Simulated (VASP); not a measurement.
A run of VASP 6.6.1:

The input POSCAR:

```
Al48CN47
1.0
    9.3390000000      0.0000000000      0.0000000000
    0.0000000000     10.7837483300      0.0000000000
    0.0000000000      0.0000000000      9.9620000000
C Al N
1 48 47
Direct
    0.0000000000     -0.0001738518      0.1936909939
    0.0000000000      0.1777382406      0.2541526361
    0.1669533936      0.9164869647      0.2504626532
    0.8330466064      0.9164869647      0.2504626532
    0.0000000000      0.0000584211      0.0016527334
    0.0000000000      0.0000756814      0.4926931960
    0.0000000000      0.6684003500      0.2492596510
    0.3320562301      0.1657662966      0.2490615572
    0.6679437699      0.1657662966      0.2490615572
    0.3322997113     -0.0007078216      0.0002538267
    0.6677002887     -0.0007078216      0.0002538267
    0.1655215999      0.2496199908      0.0003242764
    0.1667935833      0.7512343068      0.0002631969
    0.8344784001      0.2496199908      0.0003242764
    0.8332064167      0.7512343068      0.0002631969
    0.3337387955     -0.0001379579      0.5001533619
    0.6662612045     -0.0001379579      0.5001533619
    0.1669375777      0.2507184266      0.5000060987
    0.1671676633      0.7495933811      0.5000824489
    0.8330624223      0.2507184266      0.5000060987
    0.8328323367      0.7495933811      0.5000824489
    0.0000000000      0.1662571365      0.7473401108
    0.1662028487      0.9168570741      0.7473897072
    0.8337971513      0.9168570741      0.7473897072
    0.3340839123      0.6660098583      0.2501694652
    0.6659160877      0.6660098583      0.2501694652
    0.1669784259      0.4177730373      0.2500093718
    0.5000000000      0.9164507023      0.2499817522
    0.8330215741      0.4177730373      0.2500093718
    0.0000000000      0.6666873987      0.7504594527
    0.3332669486      0.1665484706      0.7504821548
    0.6667330514      0.1665484706      0.7504821548
    0.0000000000      0.5005264356      0.0005021034
    0.5000000000      0.2493993525      0.0007920854
    0.5000000000      0.7501756302      0.0002440663
    0.0000000000      0.5004925363      0.4998426861
    0.5000000000      0.2493472851      0.4996389231
    0.5000000000      0.7502012389      0.5002199205
    0.3333139542      0.6667219943      0.7504361823
    0.6666860458      0.6667219943      0.7504361823
    0.1666853355      0.4165789567      0.7503797051
    0.5000000000      0.9169502942      0.7504640616
    0.8333146645      0.4165789567      0.7503797051
    0.5000000000      0.4155644344      0.2501142349
    0.3333751588      0.5000014039      0.0004084232
    0.6666248412      0.5000014039      0.0004084232
    0.3337078261      0.4999607809      0.5004004825
    0.6662921739      0.4999607809      0.5004004825
    0.5000000000      0.4162931475      0.7503943278
    0.0000000000      0.1704477431      0.4438676037
    0.0000000000      0.1683624133      0.9370424899
    0.1697567712      0.9152330152      0.4438693201
    0.1678277640      0.9163063520      0.9370264857
    0.8302432288      0.9152330152      0.4438693201
    0.8321722360      0.9163063520      0.9370264857
    0.3359398833     -0.0010506131      0.1910108238
    0.6640601167     -0.0010506131      0.1910108238
    0.1678659269      0.2529675165      0.1911450175
    0.1691309112      0.7473222246      0.1911183475
    0.8321340731      0.2529675165      0.1911450175
    0.8308690888      0.7473222246      0.1911183475
    0.0000000000      0.6671498286      0.4409668491
    0.0000000000      0.6672066769      0.9414279107
    0.3332193727      0.1669038120      0.4408704274
    0.3332186616      0.1669429254      0.9415301040
    0.6667806273      0.1669038120      0.4408704274
    0.6667813384      0.1669429254      0.9415301040
    0.0000000000     -0.0002416572      0.6870495627
    0.3340875985      0.6662515151      0.4415802750
    0.3336174369      0.6666689655      0.9411795788
    0.6659124015      0.6662515151      0.4415802750
    0.6663825631      0.6666689655      0.9411795788
    0.1670581745      0.4179738961      0.4414764738
    0.1666827532      0.4174245964      0.9412367716
    0.5000000000      0.9166156366      0.4414768735
    0.5000000000      0.9167768080      0.9410223067
    0.8329418255      0.4179738961      0.4414764738
    0.8333172468      0.4174245964      0.9412367716
    0.0000000000      0.5006528388      0.1915273142
    0.5000000000      0.2491478986      0.1915683296
    0.5000000000      0.7492436884      0.1913592160
    0.3341421364      0.0002568195      0.6909922830
    0.6658578636      0.0002568195      0.6909922830
    0.1677267200      0.2503471272      0.6909219943
    0.1667350887      0.7485902215      0.6909412630
    0.8322732800      0.2503471272      0.6909219943
    0.8332649113      0.7485902215      0.6909412630
    0.3344405966      0.4995187601      0.1913755700
    0.6655594034      0.4995187601      0.1913755700
    0.5000000000      0.4164545456      0.4415604708
    0.5000000000      0.4165576917      0.9413961772
    0.0000000000      0.4996293459      0.6912376455
    0.5000000000      0.2496767322      0.6911995296
    0.5000000000      0.7497795500      0.6913790991
    0.3336467508      0.4996540250      0.6915522645
    0.6663532492      0.4996540250      0.6915522645
```

Contents of INCAR.step1:

```
SYSTEM = Al48CN47
ALGO = Normal
EDIFF = 1E-5
ENCUT = 520
GGA = PE
GGA_COMPAT = .FALSE.
ISIF = 2
ISMEAR = 0
ISPIN = 2
LASPH = .TRUE.
LORBIT = 11
LREAL = Auto
LUSENCCL = .FALSE.
LWAVE = .TRUE.
MAGMOM = 1 0 0 0 0 0 0 0 0 0 0 0 0 0 0 0 0 0 0 0 0 0 0 0 0 0 0 0 0 0 0 0 0 0 0 0 0 0 0 0 0 0 0 0 0 0 0 0 0 0 0 0 0 0 0 0 0 0 0 0 0 0 0 0 0 0 0 0 0 0 0 0 0 0 0 0 0 0 0 0 0 0 0 0 0 0 0 0 0 0 0 0 0 0 0 0
NBANDS = 250
NELM = 200
NUPDOWN = 1.0
PREC = Accurate
SIGMA = 0.01
```

File INCAR.step2:

```
SYSTEM = Al48CN47
AEXX = 0.33
ALGO = Normal
EDIFF = 1E-6
ENCUT = 520
GGA = PE
GGA_COMPAT = .FALSE.
HFSCREEN = 0.2079
ISIF = 2
ISMEAR = 0
ISPIN = 2
ISTART = 1
LASPH = .TRUE.
LCHARG = .TRUE.
LELF = .TRUE.
LHFCALC = .TRUE.
LORBIT = 11
LREAL = Auto
LUSENCCL = .FALSE.
LVHAR = .TRUE.
LWAVE = .FALSE.
MAGMOM = 1 0 0 0 0 0 0 0 0 0 0 0 0 0 0 0 0 0 0 0 0 0 0 0 0 0 0 0 0 0 0 0 0 0 0 0 0 0 0 0 0 0 0 0 0 0 0 0 0 0 0 0 0 0 0 0 0 0 0 0 0 0 0 0 0 0 0 0 0 0 0 0 0 0 0 0 0 0 0 0 0 0 0 0 0 0 0 0 0 0 0 0 0 0 0 0
NBANDS = 250
NELM = 200
NUPDOWN = 1.0
PREC = Accurate
PRECFOCK = Fast
SIGMA = 0.01
```

Contents of KPOINTS:

```
k-points
0
G
  1 1 1
  0 0 0
```

Potentials or basis: VASP PAW PBE potentials, release 64 (C, Al, N).

Launch:

```sh
$ cat potpaw_PBE.64/C/POTCAR potpaw_PBE.64/Al/POTCAR potpaw_PBE.64/N/POTCAR > POTCAR
$ cp INCAR.step1 INCAR
$ mpirun -np 1 vasp_gam > vasp.out
$ cp INCAR.step2 INCAR
$ mpirun -np 1 vasp_gam > vasp.out
```

Hardware: 1 × NVIDIA H100 80GB with 1 thread of AMD EPYC 7R13 Processor (Zen 3), with other jobs on the host.

Q: How long does it take, and how much memory?

A: Wall time 56 min on 1 × NVIDIA H100 80GB with 1 thread of AMD EPYC 7R13 Processor (Zen 3) (shared host), peak memory 1.9 GiB. Counts: k points 1.
